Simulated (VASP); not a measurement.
A run of VASP 6.6.1 is set up as follows.

File INCAR:

```
PREC = Accurate
ENCUT = 600
EDIFF = 1E-6
ISMEAR = 0
SIGMA = 0.01
LREAL = False
LASPH = True
NELM = 120
ALGO = Normal
ISIF = 2
LWAVE = False
LCHARG = False
GGA = PE
NBANDS = 11
GGA_COMPAT = False
```

KPOINTS

```
regular mesh
0
Gamma
  4 4 4
```

Contents of POSCAR:

```
MgSe
1.0
    0.0000000000      2.9689276942      2.9689276942
    2.9689276942      0.0000000000      2.9689276942
    2.9689276942      2.9689276942      0.0000000000
Mg Se
1 1
Direct
    0.0000000000      0.0000000000      0.0000000000
    0.2500000000      0.2500000000      0.2500000000
```

Potentials or basis: VASP PAW PBE potentials, release 64 (Mg, Se).

Launch:

```sh
$ cat potpaw_PBE.64/Mg/POTCAR potpaw_PBE.64/Se/POTCAR > POTCAR
$ mpirun -np 1 vasp_std > vasp.out
```

**Question.** Estimate the pressure.

**Answer.** 1.4 GPa.

**Question.** Predict the band gap on the k mesh.

**Answer.** 2.65 eV, direct.

Caveat: the k points lie up to 0.46 Å⁻¹ apart. A hybrid or GW would open this gap; PBE tends to underestimate it.

Time and hardware: the PBE single point behind this (2 atoms in its input) needed 9.2 s of wall time on one MPI rank of AMD EPYC 7R13 (Zen 3). The host was shared with other jobs, which can slow a run.
